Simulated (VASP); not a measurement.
Al2Au:

```
Al Au
1.0
     0.00000    3.00000    3.00000
     3.00000    0.00000    3.00000
     3.00000    3.00000    0.00000
Al Au
2 1
Direct
  0.25000 0.25000 0.25000
  0.75000 0.75000 0.75000
  0.00000 0.00000 0.00000
```

| Quantity | Value |
| --- | --- |
| Program | VASP 6.6.1 |
| Task | relaxation of cell and atoms |
| Functional | LDA |
| Potentials or basis | VASP PAW LDA potentials, release 64 (Al, Au) |
| Cutoff | 500 eV |
| k mesh | 10 × 10 × 10 |
| Occupations | fermi-dirac, width 0.1 eV |
| Spin | no spin polarisation |

At the start: pressure -2.3 GPa; volume 18.00 Å³/atom.

Task: Where does the relaxation end?

Result: Over 3 steps the energy falls by 2.6 meV/atom and the volume is 17.65 Å³/atom (-2.0 %); space group Fm-3m (No. 225, to 0.1 Å) before and after.

Step by step:
```
step  energy change (eV)  largest force (eV/Å)  pressure (GPa)  volume (Å³)
   1              0.0000                0.0000           -2.28        54.00
   2             -0.0014                0.0000            2.22        52.02
   3             -0.0077                0.0000           -0.01        52.94
```

Final structure:
```cif
data_structure
_symmetry_space_group_name_H-M 'P 1'
_symmetry_Int_Tables_number 1
_cell_length_a 4.2148
_cell_length_b 4.2148
_cell_length_c 4.2148
_cell_angle_alpha 60.000
_cell_angle_beta 60.000
_cell_angle_gamma 60.000
_cell_volume 52.94
loop_
_atom_site_label
_atom_site_type_symbol
_atom_site_fract_x
_atom_site_fract_y
_atom_site_fract_z
_atom_site_occupancy
Al1 Al 0.25000 0.25000 0.25000 1
Al2 Al 0.75000 0.75000 0.75000 1
Au1 Au 0.00000 0.00000 0.00000 1
```

Run time: the LDA cell relaxation behind this (3 atoms in its input) needed 34 s on one MPI rank of Intel Xeon (Emerald Rapids). Command: `mpirun -np 1 vasp_std > vasp.out`. The host was shared with other jobs.
